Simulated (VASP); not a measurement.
A run of VASP 6.6.1:

The input INCAR:

```
SYSTEM = CdS
PREC     = Accurate       ! precision mode
ENCUT    = 500            ! plane-wave cutoff, eV
EDIFF    = 1E-6           ! SCF threshold, eV
ISMEAR   = 0              ! smearing method
SIGMA    = 0.1            ! smearing width, eV
LREAL    = .FALSE.        ! projectors in reciprocal space
LASPH    = .TRUE.         ! aspherical terms in the spheres
NELM     = 120            ! most SCF steps
ALGO     = Normal         ! electronic algorithm
ISIF     = 2              ! what is computed and relaxed
LWAVE    = .FALSE.        ! write WAVECAR
LCHARG   = .TRUE.         ! write CHGCAR
GGA      = CA             ! functional
LELF     = .TRUE.         ! ELF
LVHAR    = .TRUE.       
NBANDS   = 16             ! bands
GGA_COMPAT= .FALSE.
```

KPOINTS

```
regular mesh
0
G
  6 6 6
  0 0 0
```

The input POSCAR:

```
CdS
1.0
    0.0000000000      2.9125000000      2.9125000000
    2.9125000000      0.0000000000      2.9125000000
    2.9125000000      2.9125000000      0.0000000000
Cd S
1 1
Direct
    0.0000000000      0.0000000000      0.0000000000
    0.2500000000      0.2500000000      0.2500000000
```

Potentials or basis: VASP PAW LDA potentials, release 64 (Cd, S).

Run with:

```console
$ cat potpaw_LDA.64/Cd/POTCAR potpaw_LDA.64/S/POTCAR > POTCAR
$ mpirun -np 1 vasp_std > vasp.out
```

Hardware: 1 thread of Intel(R) Xeon(R) Processor (Emerald Rapids), on a shared host.

Question: How long does it take, and how much memory?

Answer: Wall time 9.5 s on 1 thread of Intel(R) Xeon(R) Processor (Emerald Rapids) (shared host), peak memory 0.15 GiB. Counts: scf iterations 13, k points 16.
